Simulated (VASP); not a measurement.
# H3Os (Pm-3n) in VASP: single point with r2SCAN

Aim: the single point of H3Os with r2SCAN.

Program: VASP 6.6.1. These are calculated values, not measurements. Logs are shortened: lines on timing, memory, paths and dates and some standing lists are left out, and cuts for length are marked.

### Step 1. The cell of the first run

It takes space group Pm-3n (No. 223, cubic). The conventional cell has a = 4.106 Å, b = 4.106 Å, c = 4.106 Å, α = 90.00°, β = 90.00°, γ = 90.00°. Within 3.0 Å of Os (site symmetry m-3) lie 12 H at 2.30 Å. H (site symmetry -4m2) has 10 H at 2.05 to 2.51 Å and 4 Os at 2.30 Å within 2.7 Å.

### Step 2. Single point, r2SCAN

Contents of POSCAR:

```
H3Os
1.0
    4.1060790000      0.0000000000      0.0000000000
    0.0000000000      4.1060790000      0.0000000000
    0.0000000000      0.0000000000      4.1060790000
Os H
2 6
Direct
    0.0000000000      0.0000000000      0.0000000000
    0.5000000000      0.5000000000      0.5000000000
    0.2500000000      0.0000000000      0.5000000000
    0.5000000000      0.7500000000      0.0000000000
    0.7500000000      0.0000000000      0.5000000000
    0.5000000000      0.2500000000      0.0000000000
    0.0000000000      0.5000000000      0.7500000000
    0.0000000000      0.5000000000      0.2500000000
```

Contents of INCAR.step1:

```
PREC = Accurate
ENCUT = 660
ISMEAR = -1
SIGMA = 0.1
LREAL = F
LASPH = T
NELM = 120
NBANDS = 21
GGA = PE
ALGO = Normal
EDIFF = 1E-5
LWAVE = T
LCHARG = F
GGA_COMPAT = F
```

Contents of INCAR.step2:

```
PREC = Accurate
ENCUT = 660
EDIFF = 1E-6
ISMEAR = -1
SIGMA = 0.1
LREAL = F
LASPH = T
NELM = 120
ALGO = Normal
ISIF = 2
LWAVE = F
LCHARG = T
METAGGA = R2SCAN
LMIXTAU = T
LELF = T
LVHAR = T
NBANDS = 21
ISTART = 1
GGA_COMPAT = F
```

Contents of KPOINTS:

```
regular mesh
0
Gamma
  8 8 8
```

Potentials or basis: VASP PAW PBE potentials, release 64 (Os, H).

Launch:

```
> cat potpaw_PBE.64/Os/POTCAR potpaw_PBE.64/H/POTCAR > POTCAR
> cp INCAR.step1 INCAR
> mpirun -np 1 vasp_std > vasp.out
> cp INCAR.step2 INCAR
> mpirun -np 1 vasp_std > vasp.out
```

OUTCAR:

```text
PREC = Accurate
   ENCUT = 660
   EDIFF = 1E-6
   ISMEAR = -1
   LREAL = F
   LASPH = T
   NELM = 120
   ISIF = 2
   METAGGA = R2SCAN
   ISTART = 1

 ion  position               nearest neighbor table
   1  0.000  0.000  0.000-
   2  0.500  0.500  0.500-
   3  0.250  0.000  0.500-
   4  0.500  0.750  0.000-
   5  0.750  0.000  0.500-
   6  0.500  0.250  0.000-
   7  0.000  0.500  0.750-
   8  0.000  0.500  0.250-

  LATTYP: Found a simple cubic cell.
 ALAT       =     4.1060790000

  Lattice vectors:

 A1 = (   4.1060790000,   0.0000000000,   0.0000000000)
 A2 = (   0.0000000000,   4.1060790000,   0.0000000000)
 A3 = (   0.0000000000,   0.0000000000,   4.1060790000)

Analysis of symmetry for initial positions (statically):
=====================================================================
 Subroutine PRICEL returns:
 Original cell was already a primitive cell.

 Routine SETGRP: Setting up the symmetry group for a
 simple cubic supercell.

 Subroutine GETGRP returns: Found 48 space group operations
 (whereof 24 operations were pure point group operations)
 out of a pool of 48 trial point group operations.

The static configuration has the point symmetry T_h .
 The point group associated with its full space group is O_h .

Analysis of symmetry for dynamics (positions and initial velocities):
=====================================================================
 Subroutine PRICEL returns:
 Original cell was already a primitive cell.

 Routine SETGRP: Setting up the symmetry group for a
 simple cubic supercell.

 Subroutine GETGRP returns: Found 48 space group operations
 (whereof 24 operations were pure point group operations)
 out of a pool of 48 trial point group operations.

The dynamic configuration has the point symmetry T_h .
 The point group associated with its full space group is O_h .

 Subroutine INISYM returns: Found 48 space group operations
 (whereof 24 operations are pure point group operations),
 and found     1 'primitive' translations

[... 102 lines left out ...]
   LSORBIT =      F    spin-orbit coupling
   LASPH  =      T    aspherical Exc in radial PAW
   ENCUT  =  660.0 eV  48.51 Ry    6.96 a.u.   8.60  8.60  8.60*2*pi/ulx,y,z
   NELM   =    120;   NELMIN=  2; NELMDL=  0     # of ELM steps
   EDIFF  = 0.1E-05   stopping-criterion for ELM
   LREAL  =      F    real-space projection
   EDIFFG = 0.1E-04   stopping-criterion for IOM
   NSW    =      0    number of steps for IOM
   IBRION =     -1    ionic relax: 0-MD 1-quasi-New 2-CG
   NFREE  =      0    steps in history (QN), initial steepest desc. (CG)
   ISIF   =      2    stress and relaxation
   ISYM   =      2    0-nonsym 1-usesym 2-fastsym
   POTIM  = 0.5000    time-step for ionic-motion
   TEBEG  =    0.0;   TEEND  =   0.0 temperature during run
   PSTRESS=    0.0 pullay stress
   NELECT =      22.0000    total number of electrons
   NUPDOWN=      -1.0000    fix difference up-down
   EMIN   =  10.00;   EMAX   =-10.00  energy-range for DOS
   EFERMI =   0.00;   METHOD = LEGACY
   ISMEAR =    -1;   SIGMA  =   0.10  broadening in eV -4-tet -1-fermi 0-gaus
   EFERMI_NEDOS =   21; number of points for ismear=-14 and -15
   IALGO  =     38    algorithm
   IMIX   =      4    mixing-type and parameters
     AMIX     =   0.40;   BMIX     =  1.00
     AMIX_MAG =   1.60;   BMIX_MAG =  1.00
  volume/ion in A,a.u.               =       8.65        58.40
  Fermi-wavevector in a.u.,A,eV,Ry     =   1.117176  2.111157 16.981202  1.248083
  Thomas-Fermi vector in A             =   2.253797
   LORBIT       =      0    0 simple, 1 ext, 2 COOP (PROOUT), +10 PAW based schemes
   METAGGA = R2SCAN    functional components
   LHFCALC =     F    Hartree Fock is set to
   AEXX    =    0.0000 exact exchange contribution
   IVDW    =     0    specifies the selected vdW correction
   LEPSILON=     F    determine dielectric tensor
   LRPA    =     F    only Hartree local field effects (RPA)
 non-spin polarized calculation
  energy-cutoff  :      660.00
  volume of cell :       69.23
 maximum number of plane-waves:      2685
 NGX is ok and might be reduce to    36

 number of electron      22.0000001 magnetization

 Free energy of the ion-electron system (eV)
  ---------------------------------------------------
  ext. energy  EPLUGINS =         0.00000000
  ---------------------------------------------------
  free energy    TOTEN  =      -116.08669397 eV

  energy without entropy =     -115.98949641  energy(sigma->0) =     -116.03809519

 E-fermi :   2.6164     XC(G=0): -11.5612

 val. band max:        2.6051206823   @ k =   0.0000   0.0000   0.0000
 cond. band min:       2.6391047403   @ k =   0.1250   0.1250   0.0000
 fundamental gap:      0.0339840580
 Fermi energy:         2.6164072313

 k-point     1 :       0.0000    0.0000    0.0000
  band No.  band energies     occupation
      1      -7.6669      2.00000
      2      -3.3043      2.00000
      3      -3.3043      2.00000
      4       0.8470      2.00000
      5       0.8470      2.00000
      6       0.8470      2.00000
[... 565 lines left out ...]
     20      11.8905      0.00000
     21      12.4375      0.00000

 [... further k-points ...]

------------------------ aborting loop because EDIFF is reached ----------------------------------------

  FORCE on cell =-STRESS in cart. coord.  units (eV):
  Direction    XX          YY          ZZ          XY          YZ          ZX
  --------------------------------------------------------------------------------------
  -------------------------------------------------------------------------------------
  Total      -18.6571058    -18.6571058    -18.6571058      0.0000000     -0.0000000      0.0000000
  in kB     -431.7903709   -431.7903709   -431.7903709      0.0000000     -0.0000000      0.0000000
  external PRESSURE =    -431.7903709 kB  Pullay stress =       0.0000000 kB

 VOLUME and BASIS-vectors are now :
 -----------------------------------------------------------------------------
  energy-cutoff  :      660.00
  volume of cell :       69.23
      direct lattice vectors                 reciprocal lattice vectors
     4.106079000  0.000000000  0.000000000     0.243541344  0.000000000  0.000000000
     0.000000000  4.106079000  0.000000000     0.000000000  0.243541344  0.000000000
     0.000000000  0.000000000  4.106079000     0.000000000  0.000000000  0.243541344

 POSITION                                       TOTAL-FORCE (eV/Angst)
 -----------------------------------------------------------------------------------
      0.00000      0.00000      0.00000        -0.000000      0.000000      0.000000
      2.05304      2.05304      2.05304        -0.000000      0.000000      0.000000
      1.02652      0.00000      2.05304        -0.000000      0.000000      0.000000
      2.05304      3.07956      0.00000         0.000000     -0.000000      0.000000
      3.07956      0.00000      2.05304         0.000000     -0.000000     -0.000000
      2.05304      1.02652      0.00000         0.000000      0.000000     -0.000000
      0.00000      2.05304      3.07956         0.000000      0.000000     -0.000000
      0.00000      2.05304      1.02652        -0.000000     -0.000000      0.000000
 -----------------------------------------------------------------------------------
    total drift:                                0.000000      0.000000      0.000000

  FREE ENERGIE OF THE ION-ELECTRON SYSTEM (eV)
  ---------------------------------------------------
  free  energy   TOTEN  =      -116.0866939667 eV

  energy  without entropy=     -115.9894964121  energy(sigma->0) =     -116.03809519
```

OUTCAR.step1:

```text
PREC = Accurate
   ENCUT = 660
   ISMEAR = -1
   LREAL = F
   LASPH = T
[... 821 lines left out ...]
      3.07956      0.00000      2.05304        -0.000000     -0.000000     -0.000000
      2.05304      1.02652      0.00000         0.000000      0.000000     -0.000000
      0.00000      2.05304      3.07956         0.000000     -0.000000     -0.000000
      0.00000      2.05304      1.02652        -0.000000      0.000000     -0.000000
 -----------------------------------------------------------------------------------
    total drift:                                0.000000      0.000000      0.000000

  FREE ENERGIE OF THE ION-ELECTRON SYSTEM (eV)
  ---------------------------------------------------
  free  energy   TOTEN  =       -33.0394575363 eV

  energy  without entropy=      -32.9322577681  energy(sigma->0) =      -32.98585765
```

OSZICAR.step1:

```text
N       E                     dE             d eps       ncg     rms          rms(c)
DAV:   1     0.103186308017E+03    0.10319E+03   -0.10785E+04  1470   0.112E+03
DAV:   2    -0.256490529439E+02   -0.12884E+03   -0.11751E+03  1505   0.269E+02
DAV:   3    -0.351824819833E+02   -0.95334E+01   -0.88780E+01  1805   0.587E+01
DAV:   4    -0.353963898808E+02   -0.21391E+00   -0.21209E+00  1598   0.956E+00
DAV:   5    -0.353990335320E+02   -0.26437E-02   -0.26428E-02  1806   0.933E-01    0.129E+01
DAV:   6    -0.331282790713E+02    0.22708E+01   -0.71640E+00  2012   0.188E+01    0.298E+00
DAV:   7    -0.330343156761E+02    0.93963E-01   -0.63743E-01  1659   0.645E+00    0.270E+00
DAV:   8    -0.330404261714E+02   -0.61105E-02   -0.23277E-02  1610   0.898E-01    0.118E+00
DAV:   9    -0.330394294060E+02    0.99677E-03   -0.20535E-03  1575   0.292E-01    0.804E-02
DAV:  10    -0.330394570770E+02   -0.27671E-04   -0.16521E-04  1736   0.836E-02    0.385E-02
DAV:  11    -0.330394575363E+02   -0.45932E-06   -0.11370E-05   945   0.256E-02
   1 F= -.33039458E+02 E0= -.32985858E+02  d E =-.107200E+00
```

It took 4.2 min on 1 thread of Intel Xeon 8481C, shared host; peak memory 0.25 GiB.

What came out:

| Item | Value |
| --- | --- |
| Free energy | -116.0867 eV |
| Pressure | -43.2 GPa |
| Band gap on the k mesh | zero (bands 11 and 12 overlap by 1.36 eV) |

Levels at points of the mesh, in eV from the Fermi level:
```
           k point  band 9  band 10  band 11  band 12  band 13  band 14
(0.00, 0.00, 0.00)   -0.98    -0.98    -0.98    -0.01    -0.01    -0.01
(0.50, 0.00, 0.00)   -0.94    -0.94    -0.80    -0.80     2.69     2.69
(0.50, 0.50, 0.00)   -0.78    -0.78    -0.56     0.21     0.24     1.23
(0.50, 0.50, 0.50)   -0.73    -0.73    -0.09    -0.09     1.57     1.57
```

Caveat: the cell stands under tension; the PAW data sets were made with another functional, which shifts forces and pressure a little; spin-orbit coupling is left out, which moves the levels of the heavy elements.

The gap in the log of VASP goes by the Fermi energy; the results here count the filled bands.